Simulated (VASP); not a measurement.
# La (Im-3m) in VASP: single point with LDA

Aim: the single point of La with LDA.

All numbers are computed with VASP 6.6.1; they aren't measurements. Logs are shortened: lines on timing, memory, paths and dates and some standing lists are left out, and cuts for length are marked.

## (1) The cell of the first run

It takes space group Im-3m (No. 229, cubic). Conventional cell: a = 4.248 Å, b = 4.248 Å, c = 4.248 Å, α = 90.00°, β = 90.00°, γ = 90.00°. Within 4.8 Å of La (site symmetry m-3m) lie 14 La at 3.68 to 4.25 Å.

This isn't the form of La at room conditions, which is double hcp.

## (2) Single point, LDA, collinear spin

The input, INCAR:

```
SYSTEM = La
PREC = Accurate ; ENCUT = 520
EDIFF = 1E-6 ; ISMEAR = 0
SIGMA = 0.05 ; LREAL = .FALSE.
LASPH = .TRUE. ; NELM = 150
ALGO = Normal ; ISIF = 2
LWAVE = .FALSE. ; LCHARG = .FALSE.
ISPIN = 2 ; MAGMOM = 1
LORBIT = 11 ; LMAXMIX = 6
GGA = CA ; NBANDS = 16
```

The input, KPOINTS:

```
regular mesh
0
G
  14 14 14
  0 0 0
```

The input, POSCAR:

```
La
1.0
   -2.1238310700      2.1238310700      2.1238310700
    2.1238310700     -2.1238310700      2.1238310700
    2.1238310700      2.1238310700     -2.1238310700
La
1
Direct
    0.0000000000      0.0000000000      0.0000000000
```

Potentials or basis: VASP PAW LDA potentials, release 64 (La).

Launch:

```
$ cat potpaw_LDA.64/La/POTCAR > POTCAR
$ mpirun -np 1 vasp_std > vasp.out
```

OUTCAR:

```text
SYSTEM = La
   PREC = Accurate
   ENCUT = 520
   EDIFF = 1E-6
   ISMEAR = 0
   LREAL = .FALSE.
   LASPH = .TRUE.
   NELM = 150
   ISIF = 2
   ISPIN = 2
   LORBIT = 11
   GGA = CA

 ion  position               nearest neighbor table
   1  0.000  0.000  0.000-

  LATTYP: Found a body centered cubic cell.
 ALAT       =     4.2476621400

  Lattice vectors:

 A1 = (  -2.1238310700,   2.1238310700,   2.1238310700)
 A2 = (   2.1238310700,  -2.1238310700,   2.1238310700)
 A3 = (   2.1238310700,   2.1238310700,  -2.1238310700)

Analysis of symmetry for initial positions (statically):
=====================================================================
 Subroutine PRICEL returns:
 Original cell was already a primitive cell.

 Routine SETGRP: Setting up the symmetry group for a
 body centered cubic supercell.

 Subroutine GETGRP returns: Found 48 space group operations
 (whereof 48 operations were pure point group operations)
 out of a pool of 48 trial point group operations.

The static configuration has the point symmetry O_h .

Analysis of symmetry for dynamics (positions and initial velocities):
=====================================================================
 Subroutine PRICEL returns:
 Original cell was already a primitive cell.

 Routine SETGRP: Setting up the symmetry group for a
 body centered cubic supercell.

 Subroutine GETGRP returns: Found 48 space group operations
 (whereof 48 operations were pure point group operations)
 out of a pool of 48 trial point group operations.

The dynamic configuration has the point symmetry O_h .

Analysis of structural, dynamic, and magnetic symmetry:
=====================================================================
 Subroutine PRICEL returns:
 Original cell was already a primitive cell.

 Routine SETGRP: Setting up the symmetry group for a
 body centered cubic supercell.

 Subroutine GETGRP returns: Found 48 space group operations
 (whereof 48 operations were pure point group operations)
 out of a pool of 48 trial point group operations.

The overall configuration has the point symmetry O_h .

 Subroutine INISYM returns: Found 48 space group operations
 (whereof 48 operations are pure point group operations),
 and found     1 'primitive' translations

----------------------------------------------------------------------------------------

                                     Primitive cell

  volume of cell :      38.3195

  direct lattice vectors                    reciprocal lattice vectors
    -2.123831070  2.123831070  2.123831070     0.000000000  0.235423621  0.235423621
     2.123831070 -2.123831070  2.123831070     0.235423621  0.000000000  0.235423621
     2.123831070  2.123831070 -2.123831070     0.235423621  0.235423621  0.000000000

  length of vectors
     3.678583320  3.678583320  3.678583320     0.332939277  0.332939277  0.332939277

  position of ions in fractional coordinates (direct lattice)
     0.000000000  0.000000000  0.000000000

  ion indices of the primitive-cell ions
   primitive index   ion index
                 1           1

----------------------------------------------------------------------------------------

 KPOINTS: regular mesh

Automatic generation of k-mesh.
 Grid dimensions read from file:
 generate k-points for:   14   14   14

 Generating k-lattice:

  Cartesian coordinates                     Fractional coordinates (reciprocal lattice)
     0.000000000  0.016815973  0.016815973     0.071428571  0.000000000  0.000000000
     0.016815973  0.000000000  0.016815973     0.000000000  0.071428571  0.000000000
     0.016815973  0.016815973  0.000000000     0.000000000  0.000000000  0.071428571

  Length of vectors
     0.023781377  0.023781377  0.023781377

  Shift w.r.t. Gamma in fractional coordinates (k-lattice)
     0.000000000  0.000000000  0.000000000

 Subroutine IBZKPT returns following result:
 ===========================================

 Found    104 irreducible k-points:

 Following reciprocal coordinates:
            Coordinates               Weight
  0.000000  0.000000  0.000000      1.000000
  0.071429  0.000000  0.000000     12.000000
  0.142857  0.000000  0.000000     12.000000
  0.214286  0.000000  0.000000     12.000000
  0.285714  0.000000  0.000000     12.000000
  0.357143  0.000000  0.000000     12.000000
[... 16 lines left out ...]
  0.285714  0.285714  0.000000     24.000000
  0.357143  0.285714  0.000000     24.000000
 [... further k-points ...]
   k-points           NKPTS =    104   k-points in BZ     NKDIM =    104   number of bands    NBANDS=     16
   number of dos      NEDOS =    301   number of ions     NIONS =      1
   total plane-waves  NPLWV =  21952
   dimension x,y,z NGX =    28 NGY =   28 NGZ =   28
   dimension x,y,z NGXF=    56 NGYF=   56 NGZF=   56
   ions per type =               1
   NGX,Y,Z   is equivalent  to a cutoff of  12.65, 12.65, 12.65 a.u.
   NGXF,Y,Z  is equivalent  to a cutoff of  25.31, 25.31, 25.31 a.u.
 SYSTEM =  La
   PREC   = accura    normal or accurate (medium, high low for compatibility)
   ISTART =      0    job   : 0-new  1-cont  2-samecut
   ICHARG =      2    charge: 1-file 2-atom 10-const
   ISPIN  =      2    spin polarized calculation?
   LNONCOLLINEAR =      F non collinear calculations
   LSORBIT =      F    spin-orbit coupling
   LASPH  =      T    aspherical Exc in radial PAW
   ENCUT  =  520.0 eV  38.22 Ry    6.18 a.u.   6.84  6.84  6.84*2*pi/ulx,y,z
   NELM   =    150;   NELMIN=  2; NELMDL= -5     # of ELM steps
   EDIFF  = 0.1E-05   stopping-criterion for ELM
   LREAL  =      F    real-space projection
   EDIFFG = 0.1E-04   stopping-criterion for IOM
   NSW    =      0    number of steps for IOM
   IBRION =     -1    ionic relax: 0-MD 1-quasi-New 2-CG
   NFREE  =      0    steps in history (QN), initial steepest desc. (CG)
   ISIF   =      2    stress and relaxation
   ISYM   =      2    0-nonsym 1-usesym 2-fastsym
   POTIM  = 0.5000    time-step for ionic-motion
   TEBEG  =    0.0;   TEEND  =   0.0 temperature during run
   PSTRESS=    0.0 pullay stress
   NELECT =      11.0000    total number of electrons
   NUPDOWN=      -1.0000    fix difference up-down
   EMIN   =  10.00;   EMAX   =-10.00  energy-range for DOS
   EFERMI =   0.00;   METHOD = LEGACY
   ISMEAR =     0;   SIGMA  =   0.05  broadening in eV -4-tet -1-fermi 0-gaus
   EFERMI_NEDOS =   21; number of points for ismear=-14 and -15
   IALGO  =     38    algorithm
   IMIX   =      4    mixing-type and parameters
     AMIX     =   0.40;   BMIX     =  1.00
     AMIX_MAG =   1.60;   BMIX_MAG =  1.00
  volume/ion in A,a.u.               =      38.32       258.59
  Fermi-wavevector in a.u.,A,eV,Ry     =   1.079939  2.040788 15.868033  1.166268
  Thomas-Fermi vector in A             =   2.215917
   LORBIT       =     11    0 simple, 1 ext, 2 COOP (PROOUT), +10 PAW based schemes
   GGA     = CA    functional components
   LHFCALC =     F    Hartree Fock is set to
   AEXX    =    0.0000 exact exchange contribution
   IVDW    =     0    specifies the selected vdW correction
   LEPSILON=     F    determine dielectric tensor
   LRPA    =     F    only Hartree local field effects (RPA)
 spin polarized calculation
 Gauss-broadening in eV      SIGMA  =   0.05
  energy-cutoff  :      520.00
  volume of cell :       38.32
 maximum number of plane-waves:      1055
   NGX = 13   NGY = 13   NGZ = 13

 number of electron      10.9999999 magnetization       0.0054033

 Free energy of the ion-electron system (eV)
  ---------------------------------------------------
  ext. energy  EPLUGINS =         0.00000000
  ---------------------------------------------------
  free energy    TOTEN  =        -5.36535236 eV

  energy without entropy =       -5.36043462  energy(sigma->0) =       -5.36289349

 E-fermi :   7.3628     XC(G=0):  -9.6392

 val. band max:        7.3615846519   @ k =   0.2857   0.1429  -0.0000
 cond. band min:       7.3630756847   @ k =   0.3571   0.2143   0.0000
 fundamental gap:      0.0014910327
 Fermi energy:         7.3628346104

 spin component 1

 k-point     1 :       0.0000    0.0000    0.0000
  band No.  band energies     occupation
      1     -25.4622      1.00000
      2      -8.4936      1.00000
      3      -8.4936      1.00000
      4      -8.4936      1.00000
      5       4.1411      1.00000
      6       8.6417      0.00000
[... 8 lines left out ...]
     15       9.4703      0.00000
     16      11.0202      0.00000

 k-point     2 :       0.0714    0.0000    0.0000
  band No.  band energies     occupation
      1     -25.4532      1.00000
      2      -8.5655      1.00000
      3      -8.5146      1.00000
      4      -8.4943      1.00000
      5       4.2979      1.00000
      6       8.4392      0.00000
[... 8 lines left out ...]
     15       9.5740      0.00000
     16      10.9249      0.00000

 k-point     3 :       0.1429    0.0000    0.0000
  band No.  band energies     occupation
      1     -25.4277      1.00000
      2      -8.7611      1.00000
      3      -8.5730      1.00000
      4      -8.4966      1.00000
      5       4.7240      1.00000
      6       8.1451      0.00000
[... 8 lines left out ...]
     15       9.9659      0.00000
     16      10.7689      0.00000

 k-point     4 :       0.2143    0.0000    0.0000
  band No.  band energies     occupation
      1     -25.3906      1.00000
      2      -9.0301      1.00000
      3      -8.6556      1.00000
      4      -8.5000      1.00000
      5       5.2694      1.00000
      6       7.8595      0.00000
[... 8 lines left out ...]
     15      10.6523      0.00000
     16      10.7463      0.00000
[... 324 lines left out ...]
 k-point    22 :       0.3571    0.2143    0.0000
  band No.  band energies     occupation
      1     -25.2604      1.00000
      2      -9.6004      1.00000
      3      -9.1148      1.00000
      4      -8.6371      1.00000
      5       6.3929      1.00000
      6       7.3605      0.52603
[... 8 lines left out ...]
     15      11.2267      0.00000
     16      12.0222      0.00000

 k-point    23 :       0.2857    0.2857    0.0000
  band No.  band energies     occupation
      1     -25.2583      1.00000
      2      -9.5316      1.00000
      3      -9.1961      1.00000
      4      -8.6513      1.00000
      5       6.5992      1.00000
      6       7.4487      0.00757
[... 8 lines left out ...]
     15      11.3571      0.00000
     16      11.8726      0.00000

 k-point    24 :       0.3571    0.2857    0.0000
  band No.  band energies     occupation
      1     -25.2524      1.00000
      2      -9.4849      1.00000
      3      -9.2908      1.00000
      4      -8.6579      1.00000
      5       6.6297      1.00000
      6       7.5845      0.00000
[... 8 lines left out ...]
     15      11.5115      0.00000
     16      11.8715      0.00000

 [... further k-points ...]

 spin component 2

 k-point     1 :       0.0000    0.0000    0.0000
  band No.  band energies     occupation
      1     -25.4610      1.00000
      2      -8.4921      1.00000
      3      -8.4921      1.00000
      4      -8.4921      1.00000
      5       4.1439      1.00000
      6       8.6428      0.00000
[... 8 lines left out ...]
     15       9.4710      0.00000
     16      11.0223      0.00000

 k-point     2 :       0.0714    0.0000    0.0000
  band No.  band energies     occupation
      1     -25.4519      1.00000
      2      -8.5640      1.00000
      3      -8.5132      1.00000
      4      -8.4929      1.00000
      5       4.3008      1.00000
      6       8.4409      0.00000
[... 8 lines left out ...]
     15       9.5750      0.00000
     16      10.9269      0.00000

 k-point     3 :       0.1429    0.0000    0.0000
  band No.  band energies     occupation
      1     -25.4265      1.00000
      2      -8.7596      1.00000
      3      -8.5715      1.00000
      4      -8.4952      1.00000
      5       4.7268      1.00000
      6       8.1470      0.00000
[... 8 lines left out ...]
     15       9.9675      0.00000
     16      10.7709      0.00000

 k-point     4 :       0.2143    0.0000    0.0000
  band No.  band energies     occupation
      1     -25.3894      1.00000
      2      -9.0286      1.00000
      3      -8.6541      1.00000
      4      -8.4985      1.00000
      5       5.2722      1.00000
      6       7.8619      0.00000
[... 8 lines left out ...]
     15      10.6542      0.00000
     16      10.7484      0.00000
[... 324 lines left out ...]
 k-point    22 :       0.3571    0.2143    0.0000
  band No.  band energies     occupation
      1     -25.2592      1.00000
      2      -9.5987      1.00000
      3      -9.1132      1.00000
      4      -8.6356      1.00000
      5       6.3956      1.00000
      6       7.3631      0.49728
[... 8 lines left out ...]
     15      11.2287      0.00000
     16      12.0243      0.00000

 k-point    23 :       0.2857    0.2857    0.0000
  band No.  band energies     occupation
      1     -25.2572      1.00000
      2      -9.5300      1.00000
      3      -9.1945      1.00000
      4      -8.6499      1.00000
      5       6.6018      1.00000
      6       7.4512      0.00622
[... 8 lines left out ...]
     15      11.3592      0.00000
     16      11.8747      0.00000

 k-point    24 :       0.3571    0.2857    0.0000
  band No.  band energies     occupation
      1     -25.2512      1.00000
      2      -9.4833      1.00000
      3      -9.2892      1.00000
      4      -8.6564      1.00000
      5       6.6324      1.00000
      6       7.5870      0.00000
[... 8 lines left out ...]
     15      11.5135      0.00000
     16      11.8736      0.00000

 [... further k-points ...]
[... 5 lines left out ...]
  --------------------------------------------------------------------------------------
  -------------------------------------------------------------------------------------
  Total       -0.9199175     -0.9199175     -0.9199175      0.0000000     -0.0000000     -0.0000000
  in kB      -38.4626814    -38.4626814    -38.4626814      0.0000000     -0.0000000     -0.0000000
  external PRESSURE =     -38.4626814 kB  Pullay stress =       0.0000000 kB

 VOLUME and BASIS-vectors are now :
 -----------------------------------------------------------------------------
  energy-cutoff  :      520.00
  volume of cell :       38.32
      direct lattice vectors                 reciprocal lattice vectors
    -2.123831070  2.123831070  2.123831070     0.000000000  0.235423621  0.235423621
     2.123831070 -2.123831070  2.123831070     0.235423621  0.000000000  0.235423621
     2.123831070  2.123831070 -2.123831070     0.235423621  0.235423621  0.000000000

 POSITION                                       TOTAL-FORCE (eV/Angst)
 -----------------------------------------------------------------------------------
      0.00000      0.00000      0.00000         0.000000     -0.000000      0.000000
 -----------------------------------------------------------------------------------
    total drift:                               -0.000000      0.000000      0.000000

  FREE ENERGIE OF THE ION-ELECTRON SYSTEM (eV)
  ---------------------------------------------------
  free  energy   TOTEN  =        -5.3653523564 eV

  energy  without entropy=       -5.3604346245  energy(sigma->0) =       -5.36289349

 total charge

# of ion       s       p       d       f       tot
--------------------------------------------------
    1        2.085   5.547   0.872   0.087   8.590

 magnetization (x)

# of ion       s       p       d       f       tot
--------------------------------------------------
    1       -0.000   0.000   0.002   0.000   0.002
```

Run time: 3.6 min. Hardware: 1 thread of Intel Xeon 8481C, shared host; peak memory 0.24 GiB.

What came out:

* Free energy: -5.3654 eV
* Pressure: -3.8 GPa
* Net moment: 0.01 μB per cell
* Valence electrons inside the program's atomic spheres: La 8.59

Levels at points of the mesh, in eV from the Fermi level:
Spin up:
```csv
k point,band 4,band 5,band 6,band 7,band 8,band 9
"(0.00, 0.00, 0.00)",-15.86,-3.22,1.28,1.28,1.28,1.42
"(0.50, 0.00, 0.00)",-15.87,-1.77,-0.19,1.29,1.38,1.57
"(0.50, 0.50, 0.50)",-16.73,-1.78,-1.78,1.39,1.55,1.55
```
Spin down:
| k point | band 3 | band 4 | band 5 | band 6 | band 7 | band 8 |
| --- | --- | --- | --- | --- | --- | --- |
| (0.00, 0.00, 0.00) | -15.85 | -15.85 | -3.22 | 1.28 | 1.28 | 1.28 |
| (0.50, 0.00, 0.00) | -16.26 | -15.87 | -1.77 | -0.19 | 1.29 | 1.38 |
| (0.50, 0.50, 0.50) | -16.72 | -16.72 | -1.77 | -1.77 | 1.39 | 1.55 |

Caveat: the cell stands under tension; spin-orbit coupling is left out, which moves the levels of the heavy elements.
